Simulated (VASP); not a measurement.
**Si16O31 (a cell with a defect): single point with PBE**

The system is Si16O31 (a cell with a defect).

```
CELL_PARAMETERS angstrom
-10.05259 0.00000 0.00000
0.00000 -10.05259 0.00000
5.02630 5.02630 7.37174
ATOMIC_POSITIONS crystal
Si 0.01190 0.50797 0.50991
Si 0.49550 0.50679 0.50662
Si 0.00162 0.99829 0.49911
Si 0.99973 0.49990 0.00137
Si 0.49577 0.99338 0.49492
Si 0.48784 0.52176 0.94830
Si 0.00045 0.00183 0.00289
Si 0.49545 0.99182 0.99291
Si 0.66454 0.35324 0.30170
Si 0.12337 0.37510 0.24863
Si 0.62754 0.88318 0.25709
Si 0.62699 0.36703 0.74009
Si 0.12257 0.87317 0.24711
Si 0.11388 0.36821 0.74338
Si 0.62751 0.87671 0.75089
Si 0.12585 0.88162 0.75508
O 0.01284 0.43750 0.12500
O 0.51478 0.93750 0.12500
O 0.51396 0.43996 0.62894
O 0.01350 0.93750 0.12500
O 0.01002 0.43504 0.62106
O 0.51568 0.93697 0.62524
O 0.01544 0.93803 0.62476
O 0.55481 0.38837 0.37424
O 0.06518 0.39519 0.37922
O 0.56057 0.88370 0.37134
O 0.55639 0.38627 0.86561
O 0.06065 0.88791 0.37249
O 0.06088 0.38782 0.87472
O 0.56119 0.88729 0.87244
O 0.06406 0.89441 0.87836
O 0.81578 0.48873 0.38439
O 0.31116 0.48718 0.37528
O 0.81375 0.98771 0.37756
O 0.81096 0.47981 0.87078
O 0.31070 0.98059 0.37164
O 0.30557 0.48663 0.87576
O 0.81316 0.98709 0.87751
O 0.31423 0.99130 0.87866
O 0.61400 0.18423 0.12778
O 0.11064 0.18929 0.12897
O 0.61122 0.69077 0.12222
O 0.60645 0.18113 0.61499
O 0.10667 0.68571 0.12103
O 0.11065 0.18714 0.62378
O 0.61187 0.68786 0.62622
O 0.11646 0.69387 0.63501
```

This cell differs from its parent crystal: atoms taken out, then relaxed in part.

```
Program                : VASP 6.6.1
Task                   : single point
Functional             : PBE
Potentials or basis    : VASP PAW PBE potentials, release 64 (Si, O)
Cutoff                 : 520 eV
k mesh                 : 2 × 2 × 2
Occupations            : gaussian, width 0.01 eV
Spin                   : no spin polarisation
Dipole correction      : no
Charge                 : 2
Further INCAR settings : LREAL = Auto; ALGO = Normal; EDIFF = 1e-06; NBANDS = 154; NELECT = 248.0
```

```
Largest force : 0.067 eV/Å
```

Forces on the atoms (eV/Å):
```
Si   0.018  0.008 -0.007
Si  -0.022  0.009 -0.027
Si   0.007 -0.007  0.001
Si   0.005  0.005 -0.017
Si  -0.015 -0.004  0.004
Si   0.010  0.005  0.011
Si  -0.003 -0.008 -0.002
Si  -0.016 -0.022  0.022
Si   0.010 -0.005 -0.011
Si   0.005 -0.005  0.017
Si  -0.016  0.022 -0.022
Si   0.018 -0.008  0.007
Si  -0.003  0.008  0.002
Si  -0.022 -0.009  0.027
Si   0.007  0.007 -0.001
Si  -0.015  0.004 -0.004
O   -0.004  0.000  0.000
O   -0.002  0.000  0.000
O   -0.003  0.015  0.007
O   -0.004  0.000  0.000
O   -0.003 -0.015 -0.007
O   -0.002  0.002  0.001
O   -0.002 -0.002 -0.001
O    0.056 -0.006  0.036
O   -0.019 -0.007 -0.012
O    0.022 -0.002  0.012
O   -0.048  0.019 -0.028
O   -0.008  0.000 -0.009
O    0.017 -0.006  0.016
O   -0.015 -0.001 -0.016
O    0.012  0.000  0.006
O   -0.048 -0.019  0.028
O    0.017  0.006 -0.016
O   -0.015  0.001  0.016
O   -0.019  0.007  0.012
O    0.012  0.000 -0.006
O    0.056  0.006 -0.036
O   -0.008  0.000  0.009
O    0.022  0.002 -0.012
O    0.008  0.042 -0.040
O    0.003  0.010 -0.008
O    0.008 -0.042  0.040
O    0.000  0.024 -0.020
O    0.003 -0.010  0.008
O   -0.002  0.008 -0.007
O   -0.002 -0.008  0.007
O    0.000 -0.024  0.020
```

Levels at points of the mesh, in eV from the Fermi level:
```csv
k point,band 122,band 123,band 124,band 125,band 126,band 127
"(0.00, 0.00, 0.00)",-0.31,-0.14,-0.07,3.62,4.55,4.76
"(0.50, 0.00, 0.00)",-0.32,-0.21,-0.10,3.84,4.47,4.75
"(0.00, 0.50, 0.50)",-0.27,-0.26,-0.17,4.02,4.21,4.73
"(0.00, 0.50, 0.00)",-0.29,-0.15,-0.14,3.80,4.49,4.79
"(0.50, 0.50, 0.00)",-0.27,-0.23,-0.15,3.93,4.37,4.77
"(0.00, 0.00, 0.50)",-0.28,-0.27,-0.14,3.99,4.35,4.71
```

Wall time 41 min on 1 thread of Intel(R) Xeon(R) Platinum 8124M CPU @ 3.00GHz (Skylake/Cascade Lake), on a shared host, peak memory 1.2 GiB.

Caveat: the cell carries a net charge on a neutralising background, which shifts energy and pressure; the cell differs from its parent crystal (atoms taken out, then relaxed in part); the cell is charged against a uniform background, so pressure and absolute levels hang on convention.
